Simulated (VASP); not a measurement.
GaAs, 2 atoms in the cell. The structure is trigonal, space group R3m (No. 160). The conventional cell has a = 4.007 Å, b = 4.007 Å, c = 9.923 Å, α = 90.00°, β = 90.00°, γ = 120.00°. Within 3.2 Å of Ga (site symmetry 3m) lie 4 As at 2.46 to 2.47 Å. As (site symmetry 3m) has 4 Ga at 2.46 to 2.47 Å within 3.2 Å.  This cell differs from its parent crystal: strain along [111] +1.1%.

```yaml
Program: VASP 6.6.1
Task: single point
Functional: PBE
Potentials_or_basis: VASP PAW PBE potentials, release 64 (Ga_d, As_d)
Cutoff: 510 eV
k_mesh: 8 × 8 × 8
Occupations: fermi-dirac, width 0.02 eV
Spin: no spin polarisation
Dipole_correction: no
Further_INCAR_settings: ALGO = Normal; EDIFF = 1e-06; NBANDS = 21
```

Potentials or basis: VASP PAW PBE potentials, release 64 (Ga_d, As_d).

Launch:

```sh
$ cat potpaw_PBE.64/Ga_d/POTCAR potpaw_PBE.64/As_d/POTCAR > POTCAR
$ mpirun -np 1 vasp_std > vasp.out
```

Hardware: 1 thread of Intel(R) Xeon(R) Platinum 8259CL CPU @ 2.50GHz (Skylake/Cascade Lake) (shared host).

Problem. How long does it take, and how much memory?

Solution. It took 48 s on 1 thread of Intel(R) Xeon(R) Platinum 8259CL CPU @ 2.50GHz (Skylake/Cascade Lake), with other jobs on the host, peak memory 0.21 GiB. Counts: scf iterations 12, k points 65.
